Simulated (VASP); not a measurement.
Input of a VASP 6.6.1 run:

File INCAR:

```
SYSTEM = ZrS2
PREC = Accurate ; ENCUT = 400
EDIFF = 1E-6 ; ISMEAR = 0
SIGMA = 0.05 ; LREAL = .FALSE.
LASPH = .TRUE. ; NELM = 120
ALGO = Normal ; ISIF = 2
LWAVE = .FALSE. ; LCHARG = .FALSE.
LDIPOL = .TRUE. ; IDIPOL = 3
DIPOL = 0.5 0.5 0.419 ; GGA = PE
IVDW = 12 ; NBANDS = 33
GGA_COMPAT = .FALSE. ; NELMDL = -8
```

KPOINTS

```
Automatic mesh
0
G
  9 9 1
  0 0 0
```

POSCAR

```
ZrS2
1.0
    3.6492443529      0.0000000000      0.0000000000
   -1.8246221765      3.1603383142      0.0000000000
    0.0000000000      0.0000000000     23.3346160130
Zr S
2 4
Direct
    0.0000000000      0.0000000000      0.2553568484
    1.0000000000      1.0000000000      0.5835091523
    0.3333333333      0.6666666667      0.3178671551
    0.6666666667      0.3333333333      0.1928465417
    0.6666666667      0.3333333333      0.6460194590
    0.3333333333      0.6666666667      0.5209988457
```

Potentials or basis: VASP PAW PBE potentials, release 64 (Zr_sv, S).

Launch:

```bash
$ cat potpaw_PBE.64/Zr_sv/POTCAR potpaw_PBE.64/S/POTCAR > POTCAR
$ mpirun -np 1 vasp_std > vasp.out
```

Q: Predict the dispersion energy per atom.

A: -0.261 eV.

Q: Predict the largest force.

A: 0.043 eV/Å.

Q: Predict the band gap on the k mesh.

A: 1.11 eV (least direct gap 1.68 eV).

Forces on the atoms (eV/Å):
```
Zr   0.000  0.000  0.021
Zr   0.000  0.000 -0.021
S    0.000  0.000  0.043
S    0.000  0.000 -0.002
S    0.000  0.000  0.002
S    0.000  0.000 -0.043
```

Timing: the PBE+D3(BJ) single point behind this (6 atoms in its input) took 2 min on one MPI rank of Intel Xeon 8481C. The host was shared with other jobs, which can slow a run.
